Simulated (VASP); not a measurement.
A run of VASP 6.6.1 is set up as follows.

File INCAR:

```
SYSTEM = NaCl
  PREC = Accurate
  ENCUT = 1130
  EDIFF = 1E-8
  ISMEAR = 0
  SIGMA = 0.01
  LREAL = .FALSE.
  LASPH = .TRUE.
  NELM = 120
  ALGO = Normal
  ISIF = 2
  LWAVE = .FALSE.
  LCHARG = .FALSE.
  GGA = CA
  NBANDS = 15
  IBRION = 8
  NSW = 1
  LEPSILON = .TRUE.
  GGA_COMPAT = .FALSE.
```

Contents of KPOINTS:

```
Automatic mesh
0
G
  6 6 6
  0 0 0
```

Contents of POSCAR:

```
NaCl
1.0
    3.5021900000      0.0000000000      0.0000000000
    0.0000000000      3.5021900000      0.0000000000
    0.0000000000      0.0000000000      3.5021900000
Cl Na
1 1
Direct
    0.5000000000      0.5000000000      0.5000000000
    0.0000000000      0.0000000000      0.0000000000
```

Potentials or basis: VASP PAW LDA potentials, release 64 (Cl, Na_sv).

Launch:

```bash
$ cat potpaw_LDA.64/Cl/POTCAR potpaw_LDA.64/Na_sv/POTCAR > POTCAR
$ mpirun -np 1 vasp_std > vasp.out
```

(1) Predict the electronic dielectric tensor (diagonal).

(2) What does it give for the Born charges (mean of the diagonal)?

(3) Estimate the highest phonon frequency at Γ, LO-TO splitting left out.

## Answers

(1) 2.82.

(2) Cl -1.20; Na +1.20 e.

(3) 50 cm⁻¹.

Caveat: the cell stands under pressure or tension, which shifts response properties.

The LDA phonon run behind this needed 9.6 min on one MPI rank of Intel Xeon Platinum 8259CL (Skylake/Cascade Lake). The host was shared with other jobs, which can slow a run.
